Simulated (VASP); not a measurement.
Runs of VASP 6.6.1 on Ni. The structure is that of space group P6_3/mmc (No. 194), or close to it. The cells are those of the table. This isn't the form of Ni at room conditions, which is fcc.

```tsv
task	spin	cell	k mesh	cutoff (eV)	smearing	gap on the mesh (eV)	pressure (GPa)	moment (μB)
single point	off	a = 2.523, b = 2.523, c = 4.156 Å, angles 90.0, 90.0, 120.0°, 2 atoms	14 × 14 × 8	600	fermi-dirac 0.1 eV	none	0.1	-
relaxation of cell and atoms	collinear, antiferromagnetic start	relaxed from a = 2.492, b = 2.492, c = 4.069 Å, angles 90.0, 90.0, 120.0°, 2 atoms	14 × 14 × 8	600	fermi-dirac 0.05 eV	none	0.1	(a)
single point	off	a = 2.620, b = 2.620, c = 4.316 Å, angles 90.0, 90.0, 120.0°, 2 atoms	16 × 16 × 9	600	fermi-dirac 0.1 eV	none	-14.2	-
single point	off	a = 2.523, b = 2.523, c = 4.156 Å, angles 90.0, 90.0, 120.0°, 2 atoms	16 × 16 × 9	600	fermi-dirac 0.1 eV	none	0.1	-
single point	collinear, ferromagnetic start	a = 2.623, b = 2.623, c = 4.316 Å, angles 90.0, 90.0, 120.0°, 2 atoms	16 × 16 × 9	520	fermi-dirac 0.05 eV	none	-14.0	1.31
```

Alike in all rows: level BLYP; potentials or basis VASP PAW PBE potentials, release 64 (Ni).

Q: Estimate the missing entries.

A: (a) 0.00.

Caveats: the PAW data sets were made with another functional, which shifts forces and pressure a little; the cell stands under tension (at least some runs).

A gap of «none» marks levels without a gap at the run's occupations.

Wall time of the runs with 2 atoms in the input: BLYP single point (4 runs), 44 s to 4.8 min each; BLYP cell relaxation, 10 min. They ran on one MPI rank of Intel Xeon 8259CL or Intel Xeon 8481C. Launch command: `mpirun -np 1 vasp_std > vasp.out`. The times give a sense of scale, and aren't a controlled comparison. The hosts were shared with other jobs, which can slow a run.
